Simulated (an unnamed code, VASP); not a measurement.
# PbSe in VASP and in the unnamed code

File INCAR:

```
PREC = Accurate
ENCUT = 600
EDIFF = 1E-6
ISMEAR = 0
SIGMA = 0.1
LREAL = F
LASPH = T
NELM = 60
ALGO = Normal
ISIF = 3
LWAVE = F
LCHARG = F
GGA = PE
IBRION = 2
NSW = 90
EDIFFG = -0.04
```

File KPOINTS:

```
regular mesh
0
Gamma
  4 4 4
```

The input POSCAR:

```
PbSe
1.0
    2.7025060300     -2.7042368300      0.0000000000
    2.7025060300      2.7042368300      0.0000000000
    0.0000000000      0.0000000000      5.9684421400
Pb Se
2 2
Direct
    0.7500000000      0.7500000000      0.4123970000
    0.0000000000      0.0000000000      0.0000000000
    0.2500000000      0.2500000000      0.5876030000
    0.5000000000      0.5000000000      0.0000000000
```

Input for the unnamed code:

```yaml
crystal:
  lattice:
    - [2.70250603, -2.70423683, 0.0]
    - [2.70250603, 2.70423683, 0.0]
    - [0.0, 0.0, 5.96844214]
  atoms:
    - { symbol: Pb, position: [0.75, 0.75, 0.412397] }
    - { symbol: Pb, position: [0.0, 0.0, 0.0] }
    - { symbol: Se, position: [0.25, 0.25, 0.587603] }
    - { symbol: Se, position: [0.5, 0.5, 0.0] }
basis:
  ecutwfc: 420
kpoints:
  mp_grid: { grid: [4, 4, 4] }
hamiltonian:
  xc: pbe
scf:
  occupations: { method: gaussian, width: 0.1 }
  lower_state_search: "off"
output:
  forces: true
  stress: true
  eigenvalues: true
relax:
  adjacent_minimum: "off"
  f_tol: 0.04
  max_steps: 70
  cell: { stress_tol: 0.4 }
```

Alike in both runs: task relaxation of cell and atoms; functional PBE; k mesh 4 × 4 × 4; occupations gaussian, width 0.1 eV; no spin polarisation.

|  | VASP | unnamed code |
| --- | --- | --- |
| version | VASP 6.6.1 | unnamed code |
| potentials or method | VASP PAW PBE potentials, release 64 (Pb_d, Se), cutoff 600 eV | scalar-relativistic, plane waves, PAW |
| valence electrons in the cell | 40 | 60 |

The unnamed code gave:

```
gap on the k mesh at the Fermi level, each at its own relaxed structure (eV) : 0.50
relaxed volume (Å³/atom)                                                     : 29.97
relaxed cell length with the largest relative difference (Å)                 : 4.384
```

Estimate VASP's values.

gap on the k mesh at the Fermi level, each at its own relaxed structure (eV): 0.55; relaxed volume (Å³/atom): 30.20; relaxed cell length with the largest relative difference (Å): 4.397.

VASP's potentials hold 40 valence electrons a cell and the unnamed code's 60, so a difference there can come from the potentials and not from the codes.

Neither program's run includes spin-orbit coupling. Noted on VASP's run: the volume moved by over 15 %.

Run times:

|  | VASP | unnamed code |
| --- | --- | --- |
| wall time | not given | 80 s |
| run on | 1 core | 1 thread |
| processor | Intel Xeon Platinum 8259CL (Skylake/Cascade Lake) | Arm Neoverse V1 |
| launch command | `mpirun -np 1 vasp_std > vasp.out` | `dft run input.yaml --threads 1 --pin off --max-ram 2560MiB --backend cpu --events-out ev --progress --plain --runs-dir out` |

Each run was timed once on a host shared with other jobs, which can slow it. The unnamed code's time covers its whole relaxation, of 9 steps. The unnamed code was a development build. These times show the scale of the cost.
